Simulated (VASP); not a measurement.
Wanted: the native input for a VASP 6.6.1 run.

```yaml
Task: single point
Functional: PBE
Potentials_or_basis: VASP PAW PBE potentials, release 64 (Hg, Mn_pv)
Cutoff: 520 eV
k_mesh: 8 × 8 × 8
Occupations: fermi-dirac, width 0.05 eV
Spin: collinear spin, ferromagnetic start
Starting_moments: "[0.0, 5.5] μB"
Dipole_correction: no
Further_INCAR_settings: ALGO = Fast; EDIFF = 1e-06; NBANDS = 24
```

The structure of MnHg lies in POSCAR:

```
MnHg
1.0
    3.3150000000      0.0000000000      0.0000000000
    0.0000000000      3.3150000000      0.0000000000
    0.0000000000      0.0000000000      3.3150000000
Hg Mn
1 1
Direct
    0.0000000000      0.0000000000      0.0000000000
    0.5000000000      0.5000000000      0.5000000000
```

The input as run:

INCAR

```
PREC = Accurate
ENCUT = 520
EDIFF = 1E-6
ISMEAR = -1
SIGMA = 0.05
LREAL = False
LASPH = True
NELM = 150
ALGO = Fast
ISIF = 2
LWAVE = False
LCHARG = False
ISPIN = 2
MAGMOM = 0 5.5
LORBIT = 11
LMAXMIX = 4
GGA = PE
NBANDS = 24
```

KPOINTS

```
regular mesh
0
Gamma
  8 8 8
```

Potentials or basis: VASP PAW PBE potentials, release 64 (Hg, Mn_pv).

Launch:

```console
$ cat potpaw_PBE.64/Hg/POTCAR potpaw_PBE.64/Mn_pv/POTCAR > POTCAR
$ mpirun -np 1 vasp_std > vasp.out
```

It gave:

| Property | Result |
| --- | --- |
| Pressure | 1.0 GPa |
| Net moment | 3.91 μB per cell |
| Site moments | Hg -0.06; Mn +3.83 μB |
| Valence electrons inside the program's atomic spheres | Hg 10.59; Mn 11.40 |

Wall time 2.1 min on 1 thread of Intel(R) Xeon(R) Platinum 8259CL CPU @ 2.50GHz (Skylake/Cascade Lake) (shared host), peak memory 0.2 GiB.
